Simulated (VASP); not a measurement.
Write the native input for VASP 6.6.1 that does the following.

```yaml
Task: single point
Functional: revPBE
Potentials_or_basis: VASP PAW PBE potentials, release 64 (Co)
Cutoff: 520 eV
k_mesh: 16 × 16 × 5
Occupations: fermi-dirac, width 0.1 eV
Spin: no spin polarisation
Dipole_correction: no
Further_INCAR_settings: ALGO = Normal; EDIFF = 1e-06; NBANDS = 26
```

The structure of Co lies in POSCAR:

```
Co
1.0
    2.5270309638      0.0000000000      0.0000000000
   -1.2635154819      2.1884730108      0.0000000000
    0.0000000000      0.0000000000      8.2258568960
Co
4
Direct
    0.0000000000      0.0000000000      1.0000000000
    0.0000000000      0.0000000000      0.5000000000
    0.3333333333      0.6666666667      0.2500000000
    0.6666666667      0.3333333333      0.7500000000
```

This cell differs from its parent crystal: volume scaled by 1.08.

The input as run:

INCAR

```
ALGO = Normal
EDIFF = 1E-6
ENCUT = 520
GGA = RE
ISIF = 2
ISMEAR = -1
LASPH = True
LCHARG = False
LREAL = False
LWAVE = False
NBANDS = 26
NELM = 80
PREC = Accurate
SIGMA = 0.1
```

KPOINTS

```
k-points
0
Gamma
  16 16 5
```

Potentials or basis: VASP PAW PBE potentials, release 64 (Co).

Launch:

```bash
$ cat potpaw_PBE.64/Co/POTCAR > POTCAR
$ mpirun -np 1 vasp_std > vasp.out
```

It gave:

The pressure is -15.3 GPa and the band gap on the k mesh is zero (band 18 reaches 9.93 eV, above the bottom of band 19 at 8.97 eV).

Caveat: the PAW data sets were made with another functional, which shifts forces and pressure a little; the run has no spin polarisation.

Wall time 45 s on 1 thread of Intel(R) Xeon(R) 6975P-C (Granite Rapids), on a shared host, peak memory 0.21 GiB.
